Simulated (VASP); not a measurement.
Input of a VASP 6.6.1 run:

File INCAR:

```
PREC = Accurate
ENCUT = 500
EDIFF = 1E-6
ISMEAR = 0
SIGMA = 0.02
LREAL = False
LASPH = True
NELM = 120
ALGO = Normal
ISIF = 2
LWAVE = False
LCHARG = False
GGA = PE
NBANDS = 16
GGA_COMPAT = False
```

KPOINTS

```
regular mesh
0
Gamma
  9 9 9
```

Contents of POSCAR:

```
InP
1.0
   -0.0309305365      2.9784178643      2.9784178643
    2.9784178643     -0.0309305365      2.9784178643
    2.9784178643      2.9784178643     -0.0309305365
In P
1 1
Direct
   -0.0008278002     -0.0008278002     -0.0008278002
    0.2508278002      0.2508278002      0.2508278002
```

Potentials or basis: VASP PAW PBE potentials, release 64 (In_d, P).

The run is started by

```bash
$ cat potpaw_PBE.64/In_d/POTCAR potpaw_PBE.64/P/POTCAR > POTCAR
$ mpirun -np 1 vasp_std > vasp.out
```

(1) Predict the largest force.

(2) What does it give for the band gap on the k mesh?

(3) What does it give for the pressure?

## Answers

(1) 0.004 eV/Å.

(2) 0.30 eV.

(3) -0.9 GPa.

Caveat: the cell differs from its parent crystal (strained cell); semilocal functionals underestimate gaps, and a narrow one can read as zero; spin-orbit coupling is left out, which moves the levels of the heavy elements.

Cost: the PBE single point behind this (2 atoms in its input) took 35 s of wall time on one MPI rank of Intel Xeon (Emerald Rapids). The host was shared with other jobs.
